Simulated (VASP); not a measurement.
CsCl, 2 atoms in the cell. It takes space group R-3m (No. 166, trigonal). The conventional cell has a = 4.427 Å, b = 4.427 Å, c = 15.289 Å, α = 90.00°, β = 90.00°, γ = 120.00°. Cs (site symmetry -3m) has 6 Cl at 3.61 Å and 6 Cs at 4.43 Å within 4.7 Å. Within 4.7 Å of Cl (site symmetry -3m) lie 6 Cs at 3.61 Å and 6 Cl at 4.43 Å.  This cell differs from its parent crystal: ratio of the length along [111] to the lengths across it x 1.41, volume and fractional coordinates fixed.

| Property | Result |
| --- | --- |
| Program | VASP 6.6.1 |
| Task | single point |
| Functional | PBEsol |
| Potentials or basis | VASP PAW PBE potentials, release 64 (Cs_sv, Cl) |
| Cutoff | 500 eV |
| k mesh | 6 × 6 × 6 |
| Occupations | gaussian, width 0.05 eV |
| Spin | no spin polarisation |
| Dipole correction | no |
| Further INCAR settings | ALGO = Normal; EDIFF = 1e-06; NBANDS = 15 |

Potentials or basis: VASP PAW PBE potentials, release 64 (Cs_sv, Cl).

The run is started by

```sh
$ cat potpaw_PBE.64/Cs_sv/POTCAR potpaw_PBE.64/Cl/POTCAR > POTCAR
$ mpirun -np 1 vasp_std > vasp.out
```

Hardware: 1 thread of AMD EPYC 7R13 (shared host).

Question: How long does it take, and how much memory?

Answer: Wall time 78 s on 1 thread of AMD EPYC 7R13, on a shared host, peak memory 0.22 GiB. Counts: scf iterations 13, k points 32.
